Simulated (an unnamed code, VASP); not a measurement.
# Two plane-wave programs on InGaTe3

```
In Ga Te
1.0
     6.33267    0.00000    0.00000
    -3.16634    5.48425    0.00000
     0.00000    0.00000    5.52953
In Ga Te
1 1 3
Cartesian
  0.0000 0.0000 0.0000
  0.0000 0.0000 2.7648
  3.1663 0.0000 2.7648
  -1.5832 2.7421 2.7648
  1.5832 2.7421 2.7648
```

Alike in both runs: functional PBE; k mesh 6 × 6 × 8; occupations gaussian, width 0.1 eV; no spin polarisation.

The unnamed code relaxed the structure, and its values are those at the end. VASP's run is a single point on that final structure, the one shown.

|  | VASP | unnamed code |
| --- | --- | --- |
| version | VASP 6.6.1 | unnamed code |
| potentials or method | VASP PAW PBE potentials, release 64 (In_d, Ga_d, Te) | scalar-relativistic, plane waves, PAW |
| plane-wave cutoff (eV) | 520 | 420 |
| valence electrons in the cell | 44 | 74 |

```csv
,VASP,unnamed code,unnamed code less VASP
gap on the k mesh at the Fermi level (eV),none,none,-
pressure (GPa),0.0,0.0,+0.02
```

A gap of «none» marks a metal or a gap that the smearing closes. VASP's potentials hold 44 valence electrons a cell and the unnamed code's 74, so a difference there can come from the potentials and not from the codes.

Spin-orbit coupling is off throughout.

Run times:

- unnamed code: 26 s of wall time on 1 thread of an AMD EPYC 9R45 (Zen 5), started by `dft run input.yaml --threads 1 --pin off --max-ram 2560MiB --backend cpu --events-out ev --progress --plain --runs-dir out`.

Each time is that of a single run on a host shared with other jobs, which can slow it. The unnamed code's time covers its whole relaxation, of 4 steps. The unnamed code was a development build. These times show the scale of the cost.
